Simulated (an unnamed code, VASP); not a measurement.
**Ge2Sb2Te5 in VASP and in the unnamed code**

```
CELL_PARAMETERS angstrom
4.13663 0.00000 0.00000
-2.06831 3.58242 0.00000
0.00000 0.00000 19.21752
ATOMIC_POSITIONS crystal
Ge 0.00000 0.00000 0.33147
Ge 0.00000 0.00000 0.66853
Sb 0.33333 0.66667 0.11216
Sb 0.66667 0.33333 0.88784
Te 0.00000 0.00000 0.00000
Te 0.33333 0.66667 0.79136
Te 0.66667 0.33333 0.20864
Te 0.33333 0.66667 0.40975
Te 0.66667 0.33333 0.59025
```

Alike in both runs: task single point; functional PBE; k mesh 12 × 12 × 2; occupations gaussian, width 0.03 eV; no spin polarisation.

|  | VASP | unnamed code |
| --- | --- | --- |
| version | VASP 6.6.1 | unnamed code |
| potentials or method | VASP PAW PBE potentials, release 64 (Ge_d, Sb, Te) | scalar-relativistic, plane waves, PAW |
| plane-wave cutoff (eV) | 520 | 420 |
| valence electrons in the cell | 68 | 138 |

VASP gave:

- gap on the k mesh at the Fermi level (eV): none
- pressure (GPa): 0.1
- traceless stress, the component that is largest in VASP (GPa): -2.06
- rms of the force components (eV/Å): 0.102

**Question.** Estimate the unnamed code's values.

**Answer.** gap on the k mesh at the Fermi level (eV): none; pressure (GPa): 0.1; traceless stress, the component that is largest in VASP (GPa): -2.07; rms of the force components (eV/Å): 0.109.

Atom by atom the forces differ by 0.009 eV/Å (rms over components). A gap of «none» marks a metal or a gap that the smearing closes. With one functional, cell and mesh, what is left measures potentials, basis and numerics. VASP's potentials hold 68 valence electrons a cell and the unnamed code's 138, so a difference there can come from the potentials and not from the codes.

Neither program's run includes spin-orbit coupling.

Run times:

|  | VASP | unnamed code |
| --- | --- | --- |
| wall time | not given | 41 s |
| run on | 1 core | 2 threads |
| processor | AMD EPYC 7R13 (Zen 3) | Arm Neoverse N1 |
| launch command | `mpirun -np 1 vasp_std > vasp.out` | `dft run input.yaml --threads 2 --pin off --max-ram 4096MiB --backend cpu --events-out ev --progress --plain --runs-dir out` |

Each run was timed once on a host shared with other jobs, which can slow it. A time includes anything else that the run computed. The unnamed code was a development build. These times show the scale of the cost.
